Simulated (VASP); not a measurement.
Set up this calculation in VASP 6.6.1, as the native input.

* Task: single point
* Functional: PBEsol
* Potentials or basis: VASP PAW PBE potentials, release 64 (K_sv, Sn_d, H)
* Cutoff: 520 eV
* k mesh: 6 × 6 × 6
* Occupations: fermi-dirac, width 0.03 eV
* Spin: no spin polarisation
* Dipole correction: no
* Further INCAR settings: ALGO = Normal; EDIFF = 1e-06; NBANDS = 37

The structure of KSnH3 lies in POSCAR:

```
KSnH3
1.0
    5.4824716431      0.0000000000      0.0000000000
   -2.7412358216      4.7479597185      0.0000000000
    0.0000000000      0.0000000000      6.7335232545
K Sn H
2 2 6
Direct
    0.6666666667      0.3333333333      0.2500000000
    0.3333333333      0.6666666667      0.7500000000
    0.0000000000      0.0000000000      0.5000000000
    0.0000000000      0.0000000000      0.0000000000
    0.2739627765      0.1369813882      0.7500000000
    0.7260372235      0.8630186118      0.2500000000
    0.8630186118      0.1369813882      0.7500000000
    0.1369813882      0.8630186118      0.2500000000
    0.8630186118      0.7260372235      0.7500000000
    0.1369813882      0.2739627765      0.2500000000
```

The input as run:

INCAR

```
SYSTEM = KSnH3
PREC = Accurate
ENCUT = 520
EDIFF = 1E-6
ISMEAR = -1
SIGMA = 0.03
LREAL = .False.
LASPH = .True.
NELM = 60
ALGO = Normal
ISIF = 2
LWAVE = .False.
LCHARG = .True.
GGA = PS
LELF = .True.
LVHAR = .True.
NBANDS = 37
```

KPOINTS

```
regular mesh
0
Gamma
  6 6 6
  0 0 0
```

Potentials or basis: VASP PAW PBE potentials, release 64 (K_sv, Sn_d, H).

Run with:

```sh
$ cat potpaw_PBE.64/K_sv/POTCAR potpaw_PBE.64/Sn_d/POTCAR potpaw_PBE.64/H/POTCAR > POTCAR
$ mpirun -np 1 vasp_std > vasp.out
```

It gave:

```
Pressure               : 0.0 GPa
Band gap on the k mesh : zero (bands 26 and 27 overlap by 1.00 eV)
```

Caveat: the PAW data sets were made with another functional, which shifts forces and pressure a little; spin-orbit coupling is left out, which moves the levels of the heavy elements.

Run time: 2.5 min on 1 thread of AMD EPYC 7R13 Processor (Zen 3), with other jobs on the host, peak memory 0.34 GiB.
